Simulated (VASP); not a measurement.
## WSe4: single point with PBE

Crystal: WSe4.

```xyz
5
Lattice="3.3750 1.9486 3.9408 -3.3750 1.9486 3.9408 0.0000 -3.8971 3.9408" Properties=species:S:1:pos:R:3 pbc="T T T"
W     0.0000    0.0000    0.0000
Se    0.0000    1.9486    3.9408
Se   -1.6875   -0.9743    3.9408
Se    1.6875   -0.9743    3.9408
Se    0.0000    0.0000    5.9113
```

The cell was generated, and may not be a known phase.

```
Program                : VASP 6.6.1
Task                   : single point
Functional             : PBE
Potentials or basis    : VASP PAW PBE potentials, release 64 (W_sv, Se)
Cutoff                 : 500 eV
k mesh                 : 3 × 3 × 3
Occupations            : gaussian, width 0.1 eV
Spin                   : no spin polarisation
Dipole correction      : no
Further INCAR settings : ALGO = Normal; EDIFF = 1e-06; NBANDS = 27
```

```yaml
Pressure: -8.3 GPa
Band_gap_on_the_k_mesh: zero (bands 19 and 20 overlap by 0.09 eV)
```

Stress tensor (GPa, compression positive):
```
-10.68   0.00   0.00
  0.00 -10.68   0.00
  0.00   0.00  -3.40
```

Levels at points of the mesh, in eV from the Fermi level:
```csv
k point,band 17,band 18,band 19,band 20,band 21,band 22
"(0.00, 0.00, 0.00)",-0.22,-0.22,-0.07,-0.07,-0.05,0.10
```

Run time: 40 s on 1 thread of Intel Xeon 8481C, on a shared host, peak memory 0.24 GiB.

Caveat: the k points lie up to 0.40 Å⁻¹ apart; spin-orbit coupling is left out, which moves the levels of the heavy elements.
